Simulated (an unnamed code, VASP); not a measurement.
# Two plane-wave programs on Bi

```
CELL_PARAMETERS angstrom
5.46286 0.00000 0.00000
-2.73143 4.73097 0.00000
0.00000 0.00000 3.36925
ATOMIC_POSITIONS crystal
Bi 0.33333 0.66667 0.50000
Bi 0.66667 0.33333 0.50000
```

Alike in both runs: task relaxation of cell and atoms; functional PBE; k mesh 12 × 12 × 16; occupations gaussian, width 0.1 eV; no spin polarisation.

|  | VASP | unnamed code |
| --- | --- | --- |
| version | VASP 6.6.1 | unnamed code |
| potentials or method | VASP PAW PBE potentials, release 64 (Bi_d) | scalar-relativistic, plane waves, PAW |
| plane-wave cutoff (eV) | 500 | 420 |
| valence electrons in the cell | 30 | 30 |

VASP gave:

```
gap on the k mesh at the Fermi level, each at its own relaxed structure (eV)  : none
relaxed volume (Å³/atom)                                                      : 43.50
relaxed length of the cell vector where the two differ most in proportion (Å) : 3.364
```

**Question.** What did the unnamed code give for the same quantities?

**Answer.** gap on the k mesh at the Fermi level, each at its own relaxed structure (eV): none; relaxed volume (Å³/atom): 43.58; relaxed length of the cell vector where the two differ most in proportion (Å): 3.366.

A gap of «none» marks a metal or a gap that the smearing closes.

Neither program's run includes spin-orbit coupling.

Run times:

- unnamed code: 92 s of wall time on 1 thread of an Intel Xeon at 2.5 GHz (Skylake/Cascade Lake), started by `dft run input.yaml --threads 1 --pin off --max-ram 2560MiB --backend cpu --events-out ev --progress --plain --runs-dir out`.

Each time is that of a single run on a host shared with other jobs, which can slow it. The unnamed code's time covers its whole relaxation, of 3 steps. The unnamed code was a development build.
